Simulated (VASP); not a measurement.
Write the native input for VASP 6.6.1 that does the following.

```yaml
Task: single point
Functional: revPBE
Potentials_or_basis: VASP PAW PBE potentials, release 64 (Sb)
Cutoff: 500 eV
k_mesh: 11 × 11 × 6
Occupations: fermi-dirac, width 0.1 eV
Spin: no spin polarisation
Dipole_correction: no
Further_INCAR_settings: ALGO = Normal; EDIFF = 1e-06; NBANDS = 12
```

The structure of Sb lies in POSCAR:

```
Sb
1.0
    3.3859389865      0.0000000000      0.0000000000
   -1.6929694932      2.9323091780      0.0000000000
    0.0000000000      0.0000000000      5.6091699800
Sb
2
Direct
    0.3333333333      0.6666666667      0.2500000000
    0.6666666667      0.3333333333      0.7500000000
```

This isn't the form of Sb at room conditions, which is rhombohedral.

One way to write it, as run:

INCAR

```
ALGO = Normal
EDIFF = 1E-6
ENCUT = 500
GGA = RE
GGA_COMPAT = False
ISIF = 2
ISMEAR = -1
LASPH = True
LCHARG = False
LREAL = False
LWAVE = False
NBANDS = 12
NELM = 120
PREC = Accurate
SIGMA = 0.1
```

KPOINTS

```
k-points
0
Gamma
  11 11 6
```

Potentials or basis: VASP PAW PBE potentials, release 64 (Sb).

Command:

```bash
$ cat potpaw_PBE.64/Sb/POTCAR > POTCAR
$ mpirun -np 1 vasp_std > vasp.out
```

It gave:

* Pressure: -0.2 GPa
* Band gap on the k mesh: zero (bands 5 and 6 overlap by 7.05 eV)

Caveat: the PAW data sets were made with another functional, which shifts forces and pressure a little; spin-orbit coupling is left out, which moves the levels of the heavy elements.

It took 28 s on 1 thread of Intel Xeon 8481C, on a shared host, peak memory 0.19 GiB.
